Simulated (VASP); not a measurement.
# Cr3Si8Mo (P4/mmm) in VASP: vibrations by perturbation theory with PBE

Aim: the vibrations by perturbation theory of Cr3Si8Mo with PBE.

All numbers are computed with VASP 6.6.1; they aren't measurements. Logs are shortened: lines on timing, memory, paths and dates and some standing lists are left out, and cuts for length are marked.

## (1) The cell of the first run

It takes space group P4/mmm (No. 123, tetragonal). The conventional cell has a = 4.416 Å, b = 4.416 Å, c = 7.630 Å, α = 90.00°, β = 90.00°, γ = 90.00°. Within 3.3 Å of Cr (site symmetry mmm) lie 10 Si at 2.52 to 2.53 Å and 4 Cr at 3.12 Å. Within 3.4 Å of Cr (site symmetry 4/mmm) lie 10 Si at 2.55 to 2.58 Å and 4 Mo at 3.12 Å. Si (site symmetry 2mm) has 3 Cr at 2.53 to 2.55 Å and 2 Mo at 2.55 Å and 9 Si at 2.56 to 3.12 Å within 3.3 Å. Within 3.2 Å of Si (site symmetry 4mm) lie 9 Si at 2.42 to 3.12 Å and 4 Cr at 2.52 Å and 1 Mo at 2.61 Å. Si (site symmetry 4mm) has 9 Si at 2.47 to 3.12 Å and 5 Cr at 2.53 to 2.58 Å within 3.3 Å. Mo (site symmetry 4/mmm) has 10 Si at 2.55 to 2.61 Å and 4 Cr at 3.12 Å within 3.4 Å.

## (2) Vibrations by perturbation theory, PBE

INCAR reads:

```
SYSTEM = Cr3Si8Mo
PREC = Accurate
ENCUT = 520
EDIFF = 1E-8
ISMEAR = -1
SIGMA = 0.15
LREAL = .FALSE.
LASPH = .TRUE.
NELM = 80
ALGO = Normal
ISIF = 2
LWAVE = .FALSE.
LCHARG = .TRUE.
GGA = PE
IBRION = 8
NSW = 1
KPAR = 8
```

KPOINTS reads:

```
Automatic mesh
0
G
  8 8 6
  0 0 0
```

POSCAR reads:

```
Cr3Si8Mo
1.0
    4.4158799321      0.0000000000      0.0000000000
    0.0000000000      4.4158799321      0.0000000000
    0.0000000000      0.0000000000      7.6297057343
Cr Si Mo
3 8 1
Direct
    0.0000000000      0.5000000000      0.0000000000
    0.5000000000      0.5000000000      0.5000000000
    0.5000000000      0.0000000000      0.0000000000
    0.0000000000      0.5000000000      0.6681328646
    0.0000000000      0.0000000000      0.1585296120
    0.5000000000      0.5000000000      0.1619536695
    0.5000000000      0.0000000000      0.6681328646
    0.0000000000      0.5000000000      0.3318671354
    0.0000000000      0.0000000000      0.8414703880
    0.5000000000      0.5000000000      0.8380463305
    0.5000000000      0.0000000000      0.3318671354
    0.0000000000      0.0000000000      0.5000000000
```

Potentials or basis: VASP PAW PBE potentials, release 64 (Cr_pv, Si, Mo_sv).

The run is started by

```sh
cat potpaw_PBE.64/Cr_pv/POTCAR potpaw_PBE.64/Si/POTCAR potpaw_PBE.64/Mo_sv/POTCAR > POTCAR
mpirun -np 8 vasp_std > vasp.out
```

OUTCAR:

```text
SYSTEM = Cr3Si8Mo
   PREC = Accurate
   ENCUT = 520
   EDIFF = 1E-8
   ISMEAR = -1
   LREAL = .FALSE.
   LASPH = .TRUE.
   NELM = 80
   ISIF = 2
   GGA = PE
   IBRION = 8
   NSW = 1

 ion  position               nearest neighbor table
   1  0.000  0.500  0.000-   5 2.52   9 2.52   5 2.52   9 2.52   6 2.53  10 2.53   6 2.53  10 2.53
                             4 2.53   8 2.53   3 3.12   3 3.12   3 3.12   3 3.12
   2  0.500  0.500  0.500-   4 2.55   7 2.55   8 2.55  11 2.55   7 2.55  11 2.55   4 2.55   8 2.55
                            10 2.58   6 2.58  12 3.12  12 3.12  12 3.12  12 3.12
   3  0.500  0.000  0.000-   5 2.52   9 2.52   5 2.52   9 2.52   6 2.53  10 2.53   6 2.53  10 2.53
                             7 2.53  11 2.53   1 3.12   1 3.12   1 3.12   1 3.12
   4  0.000  0.500  0.668-   1 2.53   2 2.55  12 2.55  12 2.55   2 2.55  10 2.56  10 2.56   8 2.57
                             9 2.57   9 2.57   7 3.12   7 3.12   7 3.12   7 3.12
   5  0.000  0.000  0.159-   9 2.42   3 2.52   1 2.52   1 2.52   3 2.52   8 2.57   8 2.57  11 2.57
                            11 2.57  12 2.61   6 3.12   6 3.12   6 3.12   6 3.12
   6  0.500  0.500  0.162-  10 2.47   3 2.53   1 2.53   3 2.53   1 2.53   8 2.56  11 2.56  11 2.56
[... 1576 lines left out ...]
  4X     0.780134    0.000000    0.000000    1.505571    0.000000    0.000000    0.319735    0.000000    0.000000   -8.183661    0.000000    0.000000   -0.088080    0.000000    0.000000   -0.090656    0.000000    0.000000    1.660703    0.000000    0.000000    0.112909    0.000000    0.000000   -0.981588    0.000000    0.000000    4.245175    0.000000    0.000000    0.261863    0.000000    0.000000    0.457894    0.000000    0.000000
  4Y     0.000000    0.821892    0.000000    0.000000    0.920187    0.000000    0.000000    0.379064    0.000000    0.000000  -12.176071    0.000000    0.000000   -0.090133    0.000000    0.000000   -0.078789    0.000000    0.000000    1.661065    0.000000    0.000000    0.525606    0.000000    0.000000    3.988305    0.000000    0.000000   -1.029994    0.000000    0.000000    0.261946    0.000000    0.000000    4.816921    0.000000
  4Z     0.000000    0.000000    0.931167    0.000000    0.000000    1.801970    0.000000    0.000000    0.311724    0.000000    0.000000  -12.909589    0.000000    0.000000    0.505421    0.000000    0.000000    0.395539    0.000000    0.000000   -0.505430    0.000000    0.000000    3.677139    0.000000    0.000000    1.210507    0.000000    0.000000    1.250856    0.000000    0.000000    0.594661    0.000000    0.000000    2.736035
  5X     0.814280    0.000000    0.000000    0.278931    0.000000    0.000000    2.177049    0.000000    0.000000   -0.088191    0.000000    0.000000   -8.728625    0.000000    0.000000    1.589678    0.000000    0.000000   -0.087862    0.000000    0.000000   -0.981813    0.000000    0.000000   -0.017096    0.000000    0.000000    0.362763    0.000000    0.000000    3.988080    0.000000    0.000000    0.692806    0.000000    0.000000
  5Y     0.000000    2.177049    0.000000    0.000000    0.278931    0.000000    0.000000    0.814280    0.000000    0.000000   -0.087862    0.000000    0.000000   -8.728625    0.000000    0.000000    1.589678    0.000000    0.000000   -0.088191   -0.000000    0.000000    3.988080    0.000000    0.000000   -0.017096    0.000000    0.000000    0.362763    0.000000    0.000000   -0.981813    0.000000    0.000000    0.692806    0.000000
  5Z     0.000000   -0.000000    2.158511    0.000000   -0.000000    0.273270    0.000000   -0.000000    2.158511    0.000000   -0.000000    0.506312    0.000000    0.000000  -16.141957   -0.000000   -0.000000   -0.704281   -0.000000   -0.000000    0.506312    0.000000    0.000000    1.211297    0.000000    0.000000    6.141898    0.000000   -0.000000    0.894538    0.000000   -0.000000    1.211297    0.000000    0.000000    1.784291
  6X     1.954416    0.000000    0.000000    0.865834    0.000000    0.000000    0.854969    0.000000    0.000000   -0.089490    0.000000    0.000000    1.590555    0.000000    0.000000   -9.210374    0.000000    0.000000   -0.079849    0.000000    0.000000    4.245084    0.000000    0.000000    0.363155    0.000000    0.000000    0.048510    0.000000    0.000000   -1.029830    0.000000    0.000000    0.487020    0.000000    0.000000
  6Y     0.000000    0.854969    0.000000    0.000000    0.865834    0.000000    0.000000    1.954416    0.000000    0.000000   -0.079849    0.000000    0.000000    1.590555    0.000000    0.000000   -9.210374    0.000000    0.000000   -0.089490    0.000000    0.000000   -1.029830    0.000000    0.000000    0.363155    0.000000    0.000000    0.048510    0.000000    0.000000    4.245084    0.000000    0.000000    0.487020    0.000000
[... 5 lines left out ...]
  8Y     0.000000    0.821892    0.000000    0.000000    0.920187    0.000000    0.000000    0.379064    0.000000    0.000000    0.525606    0.000000    0.000000    3.988305    0.000000    0.000000   -1.029994    0.000000    0.000000    0.261946    0.000000    0.000000  -12.176071    0.000000    0.000000   -0.090133    0.000000    0.000000   -0.078789    0.000000    0.000000    1.661065    0.000000    0.000000    4.816921    0.000000
  8Z     0.000000    0.000000    0.931167    0.000000    0.000000    1.801970    0.000000    0.000000    0.311724    0.000000    0.000000    3.677139    0.000000    0.000000    1.210507    0.000000    0.000000    1.250856    0.000000    0.000000    0.594661    0.000000    0.000000  -12.909589    0.000000    0.000000    0.505421    0.000000    0.000000    0.395539    0.000000    0.000000   -0.505430    0.000000    0.000000    2.736035
  9X     0.814280    0.000000    0.000000    0.278931    0.000000    0.000000    2.177049    0.000000    0.000000   -0.981813    0.000000    0.000000   -0.017096    0.000000    0.000000    0.362763    0.000000    0.000000    3.988080    0.000000    0.000000   -0.088191    0.000000    0.000000   -8.728625    0.000000    0.000000    1.589678    0.000000    0.000000   -0.087862    0.000000    0.000000    0.692806    0.000000    0.000000
  9Y     0.000000    2.177049    0.000000    0.000000    0.278931    0.000000    0.000000    0.814280    0.000000    0.000000    3.988080    0.000000    0.000000   -0.017096    0.000000    0.000000    0.362763    0.000000    0.000000   -0.981813    0.000000    0.000000   -0.087862    0.000000    0.000000   -8.728625    0.000000    0.000000    1.589678    0.000000    0.000000   -0.088191   -0.000000    0.000000    0.692806    0.000000
  9Z     0.000000   -0.000000    2.158511    0.000000   -0.000000    0.273270    0.000000   -0.000000    2.158511    0.000000    0.000000    1.211297    0.000000    0.000000    6.141898    0.000000   -0.000000    0.894538    0.000000   -0.000000    1.211297    0.000000   -0.000000    0.506312    0.000000    0.000000  -16.141957   -0.000000   -0.000000   -0.704281   -0.000000   -0.000000    0.506312    0.000000    0.000000    1.784291
 10X     1.954416    0.000000    0.000000    0.865834    0.000000    0.000000    0.854969    0.000000    0.000000    4.245084    0.000000    0.000000    0.363155    0.000000    0.000000    0.048510    0.000000    0.000000   -1.029830    0.000000    0.000000   -0.089490    0.000000    0.000000    1.590555    0.000000    0.000000   -9.210374    0.000000    0.000000   -0.079849    0.000000    0.000000    0.487020    0.000000    0.000000
 10Y     0.000000    0.854969    0.000000    0.000000    0.865834    0.000000    0.000000    1.954416    0.000000    0.000000   -1.029830    0.000000    0.000000    0.363155    0.000000    0.000000    0.048510    0.000000    0.000000    4.245084    0.000000    0.000000   -0.079849    0.000000    0.000000    1.590555    0.000000    0.000000   -9.210374    0.000000    0.000000   -0.089490    0.000000    0.000000    0.487020    0.000000
 10Z    -0.000000   -0.000000    2.029034    0.000000   -0.000000    0.155637    0.000000   -0.000000    2.029034    0.000000    0.000000    1.250800   -0.000000    0.000000    0.893899    0.000000    0.000000    4.998877   -0.000000   -0.000000    1.250800    0.000000    0.000000    0.396653    0.000000    0.000000   -0.703983   -0.000000    0.000000  -13.300499    0.000000   -0.000000    0.396653    0.000000   -0.000000    0.603095
 11X     0.379064    0.000000    0.000000    0.920187    0.000000    0.000000    0.821892    0.000000    0.000000    0.261946    0.000000    0.000000    3.988305    0.000000    0.000000   -1.029994    0.000000    0.000000    0.525606    0.000000    0.000000    1.661065    0.000000    0.000000   -0.090133    0.000000    0.000000   -0.078789    0.000000    0.000000  -12.176071    0.000000    0.000000    4.816921    0.000000    0.000000
 11Y     0.000000    0.319735    0.000000    0.000000    1.505571    0.000000    0.000000    0.780134    0.000000    0.000000    0.261863    0.000000    0.000000   -0.981588    0.000000    0.000000    4.245175    0.000000    0.000000    0.112909    0.000000    0.000000    1.660703    0.000000    0.000000   -0.088080    0.000000    0.000000   -0.090656    0.000000    0.000000   -8.183661    0.000000    0.000000    0.457894    0.000000
 11Z     0.000000    0.000000    0.311724    0.000000    0.000000    1.801970    0.000000    0.000000    0.931167    0.000000    0.000000    0.594661    0.000000    0.000000    1.210507    0.000000    0.000000    1.250856    0.000000    0.000000    3.677139    0.000000    0.000000   -0.505430    0.000000    0.000000    0.505421    0.000000    0.000000    0.395539    0.000000    0.000000  -12.909589    0.000000    0.000000    2.736035
 12X     0.054363   -0.000000    0.000000    4.717621   -0.000000    0.000000    2.607590   -0.000000    0.000000    0.457252   -0.000000    0.000000    0.691218    0.000000    0.000000    0.488514   -0.000000    0.000000    4.817587    0.000000    0.000000    0.457252   -0.000000    0.000000    0.691218   -0.000000    0.000000    0.488514   -0.000000    0.000000    4.817587    0.000000    0.000000  -20.288716   -0.000000    0.000000
 12Y     0.000000    2.607590   -0.000000    0.000000    4.717621   -0.000000    0.000000    0.054363   -0.000000    0.000000    4.817587    0.000000   -0.000000    0.691218    0.000000    0.000000    0.488514    0.000000    0.000000    0.457252    0.000000   -0.000000    4.817587    0.000000    0.000000    0.691218    0.000000    0.000000    0.488514    0.000000    0.000000    0.457252    0.000000    0.000000  -20.288716   -0.000000
 12Z     0.000000    0.000000    3.011271    0.000000    0.000000   -0.748927    0.000000    0.000000    3.011271   -0.000000    0.000000    2.737280    0.000000   -0.000000    1.785174   -0.000000   -0.000000    0.604914    0.000000   -0.000000    2.737280   -0.000000    0.000000    2.737280    0.000000    0.000000    1.785174   -0.000000    0.000000    0.604914    0.000000   -0.000000    2.737280    0.000000    0.000000  -21.002911

 Eigenvectors and eigenvalues of the dynamical matrix
   1 f  =   14.202894 THz    89.239417 2PiTHz  473.757559 cm-1    58.738425 meV
   2 f  =   12.637454 THz    79.403468 2PiTHz  421.540104 cm-1    52.264288 meV
   3 f  =   12.214667 THz    76.747016 2PiTHz  407.437436 cm-1    50.515781 meV
   4 f  =   12.214667 THz    76.747016 2PiTHz  407.437436 cm-1    50.515781 meV
   5 f  =   12.068463 THz    75.828388 2PiTHz  402.560585 cm-1    49.911129 meV
   6 f  =   12.030921 THz    75.592506 2PiTHz  401.308329 cm-1    49.755869 meV
[... 25 lines left out ...]
  32 f  =    6.116532 THz    38.431304 2PiTHz  204.025548 cm-1    25.295933 meV
  33 f  =    6.116532 THz    38.431304 2PiTHz  204.025548 cm-1    25.295933 meV
  34 f/i=    0.003654 THz     0.022961 2PiTHz    0.121898 cm-1     0.015113 meV
  35 f/i=    0.003654 THz     0.022961 2PiTHz    0.121898 cm-1     0.015113 meV
  36 f/i=    0.005278 THz     0.033162 2PiTHz    0.176050 cm-1     0.021827 meV

 ELASTIC MODULI CONTR FROM IONIC RELAXATION (kBar)
 Direction    XX          YY          ZZ          XY          YZ          ZX
 --------------------------------------------------------------------------------
 XX         -37.3770     13.0494     40.9438      0.0000     -0.0000     -0.0000
 YY          13.0494    -37.3770     40.9438      0.0000      0.0000      0.0000
 ZZ          40.9438     40.9438   -201.9059      0.0000     -0.0000     -0.0000
 XY           0.0000      0.0000      0.0000      0.0000      0.0000      0.0000
 YZ          -0.0000      0.0000     -0.0000      0.0000    -60.2559      0.0000
 ZX          -0.0000      0.0000     -0.0000      0.0000      0.0000    -56.8289
 --------------------------------------------------------------------------------
```

It took 72 min on 8 MPI ranks of Intel Xeon Platinum 8559C (Emerald Rapids), shared host; peak memory 1.8 GiB.

Results:

* Highest phonon frequency at Γ: 474 cm⁻¹

Phonon frequencies in cm⁻¹ (negative: imaginary):
```
              q point                                                                                                                                frequencies
(0.000, 0.000, 0.000)  0 0 0 204 204 205 205 231 231 242 245 245 273 282 282 282 298 298 304 306 313 313 328 333 333 338 338 377 387 401 401 403 407 407 422 474
```

Caveat: the run has no spin polarisation. Spin polarisation is off, so any magnetic state and its effect on volume and gap are missing.
